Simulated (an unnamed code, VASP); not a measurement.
# Two plane-wave programs on CdSe

POSCAR

```
CdSe
1.0
    4.0193504288      0.0000000000      0.0000000000
   -2.0096752144      3.4808595781      0.0000000000
    0.0000000000      0.0000000000      6.6587298176
Cd Se
2 2
Direct
    0.0000000000      0.0000000000      0.0000000000
    0.0000000000      0.0000000000      0.5000000000
    0.3333333333      0.6666666667      0.2500000000
    0.6666666667      0.3333333333      0.7500000000
```

Contents of INCAR.step1:

```
PREC     = Accurate       # precision mode
ENCUT    = 520            # plane-wave cutoff, eV
ISMEAR   = -1             # smearing method
SIGMA    = 0.02           # smearing width, eV
LREAL    = False          # projectors in reciprocal space
LASPH    = True           # aspherical terms in the spheres
NELM     = 100            # most SCF steps
NBANDS   = 26             # bands
GGA      = PE             # functional
ALGO     = Normal         # electronic algorithm
EDIFF    = 1E-4           # SCF threshold, eV
LWAVE    = True           # write WAVECAR
LCHARG   = False          # write CHGCAR
```

File INCAR.step2:

```
PREC     = Accurate       # precision mode
ENCUT    = 520            # plane-wave cutoff, eV
EDIFF    = 1E-6           # SCF threshold, eV
ISMEAR   = -1             # smearing method
SIGMA    = 0.02           # smearing width, eV
LREAL    = False          # projectors in reciprocal space
LASPH    = True           # aspherical terms in the spheres
NELM     = 100            # most SCF steps
ALGO     = Normal         # electronic algorithm
ISIF     = 2              # what is computed and relaxed
LWAVE    = False          # write WAVECAR
LCHARG   = False          # write CHGCAR
METAGGA  = R2SCAN         # meta-GGA
LMIXTAU  = True         
NBANDS   = 26             # bands
ISTART   = 1
```

The input KPOINTS:

```
regular mesh
0
Gamma
  6 6 4
```

Input for the unnamed code:

```yaml
crystal:
  lattice:
    - [4.0193504288, 0.0, 0.0]
    - [-2.0096752144, 3.4808595781, 0.0]
    - [0.0, 0.0, 6.6587298176]
  atoms:
    - { symbol: Cd, position: [0.0, 0.0, 0.0] }
    - { symbol: Cd, position: [0.0, 0.0, 0.5] }
    - { symbol: Se, position: [0.3333333333, 0.6666666667, 0.25] }
    - { symbol: Se, position: [0.6666666667, 0.3333333333, 0.75] }
kpoints:
  mp_grid: { grid: [6, 6, 4] }
hamiltonian:
  xc: r2scan
scf:
  occupations: { method: fermi_dirac, width: 0.02 }
  n_extra_bands: 5
output:
  forces: true
  stress: true
  eigenvalues: true
```

Alike in both runs: task single point; functional r2SCAN; k mesh 6 × 6 × 4; occupations fermi-dirac, width 0.02 eV; no spin polarisation.

|  | VASP | unnamed code |
| --- | --- | --- |
| version | VASP 6.6.1 | unnamed code |
| potentials or method | VASP PAW PBE potentials, release 64 (Cd, Se) | plane waves, PAW |
| plane-wave cutoff (eV) | 520 | 500 |
| valence electrons in the cell | 36 | 72 |

```tsv
	VASP	unnamed code	unnamed code less VASP
pressure (GPa)	0.4	0.0	-0.37
```

VASP's potentials were made for PBE, not for r2SCAN. With one functional, cell and mesh, what is left measures potentials, basis and numerics. VASP's potentials hold 36 valence electrons a cell and the unnamed code's 72, so a difference there can come from the potentials and not from the codes.

How long it took:

|  | unnamed code | VASP |
| --- | --- | --- |
| wall time | 4.9 s | not given |
| run on | 2 threads | 1 core |
| processor | Arm Neoverse V2 | AMD EPYC 9R14 (Zen 4) |
| launch command | `dft run input.yaml --threads 2 --pin off --max-ram 2764MiB --backend cpu --events-out ev --progress --plain --runs-dir out` | `mpirun -np 1 vasp_std > vasp.out` |

Each run was timed once on a shared host, so it is rough. A run may also have computed things that aren't shown. The unnamed code was a development build. These times show the scale of the cost.
